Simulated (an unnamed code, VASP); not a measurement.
# Mg7Se in VASP and in the unnamed code

File INCAR:

```
SYSTEM = Mg7Se
ALGO = Normal
EDIFF = 1E-7
EDIFFG = -0.01
ENCUT = 600
GGA = PE
IBRION = 2
ISIF = 3
ISMEAR = 0
LASPH = .TRUE.
LCHARG = .FALSE.
LREAL = .FALSE.
LWAVE = .FALSE.
NELM = 60
NSW = 100
PREC = Accurate
SIGMA = 0.1
```

KPOINTS

```
k-points
0
G
  6 6 6
  0 0 0
```

File POSCAR:

```
Mg7Se
1.0
    6.1605334859      0.0000000000      0.0000000000
   -3.0802667429      5.3351784996      0.0000000000
    0.0000000000      0.0000000000      5.4475963592
Mg Se
7 1
Direct
    0.5013131435      0.0026262870      0.0000000000
    0.6684344890      0.8342172445      0.5000000000
    0.6666666667      0.3333333333      0.5000000000
    0.1657827555      0.8342172445      0.5000000000
    0.9973737130      0.4986868565      0.0000000000
    0.5013131435      0.4986868565      0.0000000000
    0.1657827555      0.3315655110      0.5000000000
    0.0000000000      0.0000000000      0.0000000000
```

Input for the unnamed code:

```yaml
crystal:
  lattice:
    - [6.1605334859, 0.0, 0.0]
    - [-3.0802667429, 5.3351784996, 0.0]
    - [0.0, 0.0, 5.4475963592]
  atoms:
    - { symbol: Mg, position: [0.5013131435, 0.002626287, 0.0] }
    - { symbol: Mg, position: [0.668434489, 0.8342172445, 0.5] }
    - { symbol: Mg, position: [0.6666666667, 0.3333333333, 0.5] }
    - { symbol: Mg, position: [0.1657827555, 0.8342172445, 0.5] }
    - { symbol: Mg, position: [0.997373713, 0.4986868565, 0.0] }
    - { symbol: Mg, position: [0.5013131435, 0.4986868565, 0.0] }
    - { symbol: Mg, position: [0.1657827555, 0.331565511, 0.5] }
    - { symbol: Se, position: [0.0, 0.0, 0.0] }
basis:
  ecutwfc: 420
kpoints:
  mp_grid: { grid: [6, 6, 6] }
hamiltonian:
  xc: pbe
scf:
  occupations: { method: gaussian, width: 0.1 }
output:
  forces: true
  stress: true
  eigenvalues: true
relax:
  adjacent_minimum: "off"
  f_tol: 0.01
  max_steps: 80
  cell: { stress_tol: 0.05 }
```

Alike in both runs: task relaxation of cell and atoms; functional PBE; k mesh 6 × 6 × 6; occupations gaussian, width 0.1 eV; no spin polarisation.

|  | VASP | unnamed code |
| --- | --- | --- |
| version | VASP 6.6.1 | unnamed code |
| potentials or method | VASP PAW PBE potentials, release 64 (Mg, Se) | scalar-relativistic, plane waves, PAW |
| plane-wave cutoff (eV) | 600 | 420 |
| valence electrons in the cell | 20 | 86 |

The unnamed code gave:

```
gap on the k mesh at the Fermi level, each at its own relaxed structure (eV)  : none
relaxed volume (Å³/atom)                                                      : 22.39
relaxed length of the cell vector where the two differ most in proportion (Å) : 5.301
```

Problem. Which values does VASP return?

Solution. gap on the k mesh at the Fermi level, each at its own relaxed structure (eV): none; relaxed volume (Å³/atom): 22.30; relaxed length of the cell vector where the two differ most in proportion (Å): 5.294.

A gap of «none» marks a metal or a gap that the smearing closes. VASP's potentials hold 20 valence electrons a cell and the unnamed code's 86, so a difference there can come from the potentials and not from the codes.

Time and hardware:

- unnamed code: 57 s of wall time on 1 thread of an Intel Xeon 6975P-C (Granite Rapids), started by `dft run input.yaml --threads 1 --pin off --max-ram 2560MiB --backend cpu --events-out ev --progress --plain --runs-dir out`.

Each time is that of a single run on a shared host, so it is rough. The unnamed code's time covers its whole relaxation, of 6 steps. The unnamed code was a development build. These times show the scale of the cost.
